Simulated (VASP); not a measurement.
# Ga3SiP3 (an interface model) in VASP: single point with PBEsol

Aim: the single point of Ga3SiP3 (an interface model) with PBEsol.

Program: VASP 6.6.1. These are calculated values, not measurements. Logs are shortened: lines on timing, memory, paths and dates and some standing lists are left out, and cuts for length are marked.

## (1) The cell of the first run

The cell holds layers of an interface, 28 atoms: a = 3.842 Å, b = 5.433 Å, c = 26.933 Å, α = 90.00°, β = 90.00°, γ = 90.00°.

## (2) Single point, PBEsol

Contents of INCAR:

```
PREC = Accurate
ENCUT = 520
EDIFF = 1E-7
ISMEAR = -1
SIGMA = 0.05
LREAL = Auto
LASPH = True
NELM = 80
ALGO = Normal
ISIF = 2
LWAVE = False
LCHARG = True
GGA = PS
LELF = True
LVHAR = True
NBANDS = 136
```

Contents of KPOINTS:

```
regular mesh
0
Gamma
  4 3 1
```

Contents of POSCAR:

```
Ga3SiP3
1.0
    2.7163950000     -2.7163950000      0.0000000000
    0.0000000000      0.0000000000      5.4327900000
  -19.0446790000    -19.0446790000      0.0000000000
Ga Si P
12 4 12
Direct
    0.9952770000      0.0036690000      0.8570970000
    0.0005500000      0.9942560000      0.5708770000
    0.9904920000      0.9974290000      0.2853400000
    0.9959390000      0.0011410000      0.7141650000
    0.0049540000      0.0007840000      0.4279340000
    0.9985180000      0.0068620000      0.1415730000
    0.5010400000      0.5002340000      0.7851300000
    0.4978320000      0.5030110000      0.5006160000
    0.5033350000      0.4960080000      0.2146290000
    0.5052730000      0.4997600000      0.9278670000
    0.5117610000      0.5025500000      0.6436430000
    0.4970020000      0.4991860000      0.3566350000
    0.0034500000      0.9914290000      0.0003950000
    0.0055130000      0.2503370000      0.0707130000
    0.4953610000      0.4992750000      0.0709950000
    0.4962770000      0.7460570000      0.0005200000
    0.0047310000      0.2526270000      0.7853670000
    0.9997870000      0.2512090000      0.4990270000
    0.0011060000      0.2508860000      0.2144580000
    0.9956300000      0.2523600000      0.9280410000
    0.0018730000      0.2481330000      0.6429540000
    0.0020720000      0.2463820000      0.3566120000
    0.5030140000      0.7490570000      0.7143170000
    0.5008740000      0.7518780000      0.4283030000
    0.5090890000      0.7510860000      0.1416870000
    0.5022010000      0.7492660000      0.8572350000
    0.4984070000      0.7519080000      0.5711360000
    0.5041060000      0.7544700000      0.2875370000
```

Potentials or basis: VASP PAW PBE potentials, release 64 (Ga_d, Si, P).

Command:

```console
cat potpaw_PBE.64/Ga_d/POTCAR potpaw_PBE.64/Si/POTCAR potpaw_PBE.64/P/POTCAR > POTCAR
mpirun -np 1 vasp_std > vasp.out
```

OUTCAR:

```text
PREC = Accurate
   ENCUT = 520
   EDIFF = 1E-7
   ISMEAR = -1
   LREAL = Auto
   LASPH = True
   NELM = 80
   ISIF = 2
   GGA = PS

 ion  position               nearest neighbor table
   1  0.995  0.004  0.857-  20 2.34  26 2.34  17 2.36  26 2.39
   2  0.001  0.994  0.571-  27 2.32  27 2.34  21 2.38  18 2.39
   3  0.990  0.997  0.285-  28 2.29  22 2.35  19 2.35  28 2.37
   4  0.996  0.001  0.714-  23 2.34  21 2.34  17 2.35  23 2.38
   5  0.005  0.001  0.428-  24 2.34  22 2.34  18 2.35  24 2.36
   6  0.999  0.007  0.142-  14 2.32  25 2.34  19 2.37  25 2.40
[... 20 lines left out ...]
  27  0.498  0.752  0.571-   2 2.32   8 2.33   2 2.34  11 2.38
  28  0.504  0.754  0.288-   3 2.29  12 2.32   3 2.37   9 2.41

  LATTYP: Found a simple orthorhombic cell.
 ALAT       =     3.8415626498
 B/A-ratio  =     1.4142135624
 C/A-ratio  =     7.0110123896

  Lattice vectors:

 A1 = (   2.7163950000,  -2.7163950000,   0.0000000000)
 A2 = (   0.0000000000,   0.0000000000,   5.4327900000)
 A3 = ( -19.0446790000, -19.0446790000,   0.0000000000)

Analysis of symmetry for initial positions (statically):
=====================================================================
 Subroutine PRICEL returns:
 Original cell was already a primitive cell.

 Routine SETGRP: Setting up the symmetry group for a
 simple orthorhombic supercell.

 Subroutine GETGRP returns: Found  1 space group operations
 (whereof  1 operations were pure point group operations)
 out of a pool of  8 trial point group operations.

The static configuration has the point symmetry C_1 .

Analysis of symmetry for dynamics (positions and initial velocities):
=====================================================================
 Subroutine PRICEL returns:
 Original cell was already a primitive cell.

 Routine SETGRP: Setting up the symmetry group for a
 simple orthorhombic supercell.

 Subroutine GETGRP returns: Found  1 space group operations
 (whereof  1 operations were pure point group operations)
 out of a pool of  8 trial point group operations.

The dynamic configuration has the point symmetry C_1 .

 Subroutine INISYM returns: Found  1 space group operations
 (whereof  1 operations are pure point group operations),
 and found     1 'primitive' translations

----------------------------------------------------------------------------------------

                                     Primitive cell

  volume of cell :     562.1076

  direct lattice vectors                    reciprocal lattice vectors
     2.716395000 -2.716395000  0.000000000     0.184067487 -0.184067487  0.000000000
     0.000000000  0.000000000  5.432790000     0.000000000  0.000000000  0.184067487
   -19.044679000-19.044679000  0.000000000    -0.026254052 -0.026254052  0.000000000

  length of vectors
     3.841562650  5.432790000 26.933243333     0.260310736  0.184067487  0.037128837

  position of ions in fractional coordinates (direct lattice)
     0.995277000  0.003669000  0.857097000
     0.000550000  0.994256000  0.570877000
     0.990492000  0.997429000  0.285340000
     0.995939000  0.001141000  0.714165000
     0.004954000  0.000784000  0.427934000
     0.998518000  0.006862000  0.141573000
[... 20 lines left out ...]
     0.498407000  0.751908000  0.571136000
     0.504106000  0.754470000  0.287537000

  ion indices of the primitive-cell ions
   primitive index   ion index
                 1           1
                 2           2
                 3           3
                 4           4
                 5           5
                 6           6
[... 20 lines left out ...]
                27          27
                28          28

----------------------------------------------------------------------------------------

 KPOINTS: regular mesh

Automatic generation of k-mesh.
 Grid dimensions read from file:
 generate k-points for:    4    3    1

 Generating k-lattice:

  Cartesian coordinates                     Fractional coordinates (reciprocal lattice)
     0.046016872 -0.046016872  0.000000000     0.250000000  0.000000000  0.000000000
     0.000000000  0.000000000  0.061355829     0.000000000  0.333333333  0.000000000
    -0.026254052 -0.026254052  0.000000000     0.000000000  0.000000000  1.000000000

  Length of vectors
     0.065077684  0.061355829  0.037128837

  Shift w.r.t. Gamma in fractional coordinates (k-lattice)
     0.000000000  0.000000000  0.000000000

 Subroutine IBZKPT returns following result:
 ===========================================

 Found      7 irreducible k-points:

 Following reciprocal coordinates:
            Coordinates               Weight
  0.000000  0.000000  0.000000      1.000000
  0.250000  0.000000  0.000000      2.000000
  0.500000  0.000000  0.000000      1.000000
  0.000000  0.333333  0.000000      2.000000
  0.250000  0.333333  0.000000      2.000000
  0.250000 -0.333333  0.000000      2.000000
  0.500000  0.333333  0.000000      2.000000
   k-points           NKPTS =      7   k-points in BZ     NKDIM =      7   number of bands    NBANDS=    136
   number of dos      NEDOS =    301   number of ions     NIONS =     28
   total plane-waves  NPLWV = 240000
   dimension x,y,z NGX =    30 NGY =   40 NGZ =  200
   dimension x,y,z NGXF=    60 NGYF=   80 NGZF=  400
   ions per type =              12   4  12
   NGX,Y,Z   is equivalent  to a cutoff of  12.98, 12.24, 12.35 a.u.
   NGXF,Y,Z  is equivalent  to a cutoff of  25.97, 24.48, 24.69 a.u.
 SYSTEM =  unknown system
   PREC   = accura    normal or accurate (medium, high low for compatibility)
   ISTART =      0    job   : 0-new  1-cont  2-samecut
   ICHARG =      2    charge: 1-file 2-atom 10-const
   ISPIN  =      1    spin polarized calculation?
   LNONCOLLINEAR =      F non collinear calculations
   LSORBIT =      F    spin-orbit coupling
   LASPH  =      T    aspherical Exc in radial PAW
   ENCUT  =  520.0 eV  38.22 Ry    6.18 a.u.   7.14 10.10 50.08*2*pi/ulx,y,z
   NELM   =     80;   NELMIN=  2; NELMDL= -5     # of ELM steps
   EDIFF  = 0.1E-06   stopping-criterion for ELM
   LREAL  =      T    real-space projection
   EDIFFG = 0.1E-05   stopping-criterion for IOM
   NSW    =      0    number of steps for IOM
   IBRION =     -1    ionic relax: 0-MD 1-quasi-New 2-CG
   NFREE  =      0    steps in history (QN), initial steepest desc. (CG)
   ISIF   =      2    stress and relaxation
   ISYM   =      2    0-nonsym 1-usesym 2-fastsym
   POTIM  = 0.5000    time-step for ionic-motion
   TEBEG  =    0.0;   TEEND  =   0.0 temperature during run
   PSTRESS=    0.0 pullay stress
   NELECT =     232.0000    total number of electrons
   NUPDOWN=      -1.0000    fix difference up-down
   EMIN   =  10.00;   EMAX   =-10.00  energy-range for DOS
   EFERMI =   0.00;   METHOD = LEGACY
   ISMEAR =    -1;   SIGMA  =   0.05  broadening in eV -4-tet -1-fermi 0-gaus
   EFERMI_NEDOS =   21; number of points for ismear=-14 and -15
   IALGO  =     38    algorithm
   IMIX   =      4    mixing-type and parameters
     AMIX     =   0.40;   BMIX     =  1.00
     AMIX_MAG =   1.60;   BMIX_MAG =  1.00
  volume/ion in A,a.u.               =      20.08       135.47
  Fermi-wavevector in a.u.,A,eV,Ry     =   1.218889  2.303367 20.214061  1.485692
  Thomas-Fermi vector in A             =   2.354160
   LORBIT       =      0    0 simple, 1 ext, 2 COOP (PROOUT), +10 PAW based schemes
   GGA     = PS    functional components
   LHFCALC =     F    Hartree Fock is set to
   AEXX    =    0.0000 exact exchange contribution
   IVDW    =     0    specifies the selected vdW correction
   LEPSILON=     F    determine dielectric tensor
   LRPA    =     F    only Hartree local field effects (RPA)
 non-spin polarized calculation
  energy-cutoff  :      520.00
  volume of cell :      562.11
 maximum number of plane-waves:     15208
 NGX is ok and might be reduce to    30
   NGX = 15   NGY = 21   NGZ =101

 number of electron     232.0000027 magnetization

 Free energy of the ion-electron system (eV)
  ---------------------------------------------------
  ext. energy  EPLUGINS =         0.00000000
  ---------------------------------------------------
  free energy    TOTEN  =      -141.14727930 eV

  energy without entropy =     -141.14727095  energy(sigma->0) =     -141.14727513

 E-fermi :   5.4521     XC(G=0):  -9.9827

 val. band max:        4.9048396424   @ k =   0.0000   0.0000   0.0000
 cond. band min:       5.9916593347   @ k =   0.0000   0.0000   0.0000
 fundamental gap:      1.0868196923
 Fermi energy:         5.4521229005

 k-point     1 :       0.0000    0.0000    0.0000
  band No.  band energies     occupation
      1      -9.9072      2.00000
      2      -9.9057      2.00000
      3      -9.8866      2.00000
      4      -9.8676      2.00000
      5      -9.8662      2.00000
      6      -9.8455      2.00000
[... 120 lines left out ...]
    127       7.5211      0.00000
    128       7.5842      0.00000

 k-point     2 :       0.2500    0.0000    0.0000
  band No.  band energies     occupation
      1      -9.9018      2.00000
      2      -9.8999      2.00000
      3      -9.8892      2.00000
      4      -9.8858      2.00000
      5      -9.8843      2.00000
      6      -9.8612      2.00000
[... 120 lines left out ...]
    127       7.9237      0.00000
    128       8.0016      0.00000

 k-point     3 :       0.5000    0.0000    0.0000
  band No.  band energies     occupation
      1      -9.9115      2.00000
      2      -9.9105      2.00000
      3      -9.9076      2.00000
      4      -9.9046      2.00000
      5      -9.8905      2.00000
      6      -9.8781      2.00000
[... 120 lines left out ...]
    127       7.1423      0.00000
    128       7.1628      0.00000

 k-point     4 :       0.0000    0.3333    0.0000
  band No.  band energies     occupation
      1      -9.8910      2.00000
      2      -9.8881      2.00000
      3      -9.8765      2.00000
      4      -9.8695      2.00000
      5      -9.8679      2.00000
      6      -9.8475      2.00000
[... 120 lines left out ...]
    127       7.3630      0.00000
    128       7.4293      0.00000

 k-point     5 :       0.2500    0.3333    0.0000
  band No.  band energies     occupation
      1      -9.8922      2.00000
      2      -9.8893      2.00000
      3      -9.8833      2.00000
      4      -9.8806      2.00000
      5      -9.8778      2.00000
      6      -9.8574      2.00000
[... 120 lines left out ...]
    127       8.1489      0.00000
    128       8.2925      0.00000

 k-point     6 :       0.2500   -0.3333    0.0000
  band No.  band energies     occupation
      1      -9.8925      2.00000
      2      -9.8895      2.00000
      3      -9.8822      2.00000
      4      -9.8802      2.00000
      5      -9.8776      2.00000
      6      -9.8581      2.00000
[... 120 lines left out ...]
    127       8.1638      0.00000
    128       8.2940      0.00000

 k-point     7 :       0.5000    0.3333    0.0000
  band No.  band energies     occupation
      1      -9.9040      2.00000
      2      -9.9006      2.00000
      3      -9.8999      2.00000
      4      -9.8938      2.00000
      5      -9.8878      2.00000
      6      -9.8734      2.00000
[... 120 lines left out ...]
    127       7.6939      0.00000
    128       7.7228      0.00000
 [bands above 128 left out]

------------------------ aborting loop because EDIFF is reached ----------------------------------------

  FORCE on cell =-STRESS in cart. coord.  units (eV):
  Direction    XX          YY          ZZ          XY          YZ          ZX
  --------------------------------------------------------------------------------------
  -------------------------------------------------------------------------------------
  Total        1.8228699      1.3602455     -0.5389666     -2.7069042     -0.1820499      0.8246610
  in kB        5.1957322      3.8771123     -1.5362183     -7.7154981     -0.5188975      2.3505340
  external PRESSURE =       2.5122087 kB  Pullay stress =       0.0000000 kB

 VOLUME and BASIS-vectors are now :
 -----------------------------------------------------------------------------
  energy-cutoff  :      520.00
  volume of cell :      562.11
      direct lattice vectors                 reciprocal lattice vectors
     2.716395000 -2.716395000  0.000000000     0.184067487 -0.184067487  0.000000000
     0.000000000  0.000000000  5.432790000     0.000000000  0.000000000  0.184067487
   -19.044679000-19.044679000  0.000000000    -0.026254052 -0.026254052  0.000000000

 POSITION                                       TOTAL-FORCE (eV/Angst)
 -----------------------------------------------------------------------------------
    -13.61957    -19.02670      0.01993         0.187587     -0.129912     -0.230768
    -10.87068    -10.87366      5.40158        -0.026711      0.100984      0.524783
     -2.74364     -8.12478      5.41882         0.342944     -0.433369      0.274133
    -10.89568    -16.30641      0.00620         0.135043     -0.200183     -0.067282
     -8.13641     -8.16332      0.00426        -0.128578      0.068136     -0.031283
      0.01616     -5.40858      0.03728        -0.017123     -0.493932     -0.380601
[... 20 lines left out ...]
     -9.52323    -12.23097      4.08496        -0.101120     -0.271118     -0.267160
     -4.10670     -6.84540      4.09888         0.126485      0.885333     -0.390751
 -----------------------------------------------------------------------------------
    total drift:                               -0.001941      0.003253     -0.012393

  FREE ENERGIE OF THE ION-ELECTRON SYSTEM (eV)
  ---------------------------------------------------
  free  energy   TOTEN  =      -141.1472792979 eV

  energy  without entropy=     -141.1472709529  energy(sigma->0) =     -141.14727513
```

It took 21 min on 1 thread of Intel Xeon (Emerald Rapids), shared host; peak memory 0.73 GiB.

Results:

```
Free energy            : -141.1473 eV
Pressure               : 0.3 GPa
Largest force          : 1.060 eV/Å
Band gap on the k mesh : 1.09 eV
```

Forces on the atoms (eV/Å):
```
Ga   0.188 -0.130 -0.231
Ga  -0.027  0.101  0.525
Ga   0.343 -0.433  0.274
Ga   0.135 -0.200 -0.067
Ga  -0.129  0.068 -0.031
Ga  -0.017 -0.494 -0.381
Ga  -0.028 -0.234  0.117
Ga   0.253  0.165 -0.136
Ga  -0.038  0.030  0.486
Ga  -0.341  0.140  0.014
Ga  -0.043  0.422 -0.183
Ga  -0.103 -0.367 -0.156
Si   0.112  0.598  0.867
Si   0.005  0.660  0.443
Si   0.028 -0.682  0.336
Si   0.302 -0.178  0.309
P   -0.158  0.082 -0.160
P   -0.240 -0.172 -0.042
P    0.037 -0.039 -0.352
P   -0.105 -0.655 -0.825
P    0.349 -0.067  0.083
P   -0.094  0.163  0.260
P   -0.196  0.128  0.213
P    0.044 -0.126 -0.166
P   -0.365  0.240 -0.573
P    0.059  0.367  0.033
P   -0.101 -0.271 -0.267
P    0.126  0.885 -0.391
```

Stress tensor (GPa, compression positive):
```
 0.52 -0.77  0.24
-0.77  0.39 -0.05
 0.24 -0.05 -0.15
```

Caveat: the PAW data sets were made with another functional, which shifts forces and pressure a little.
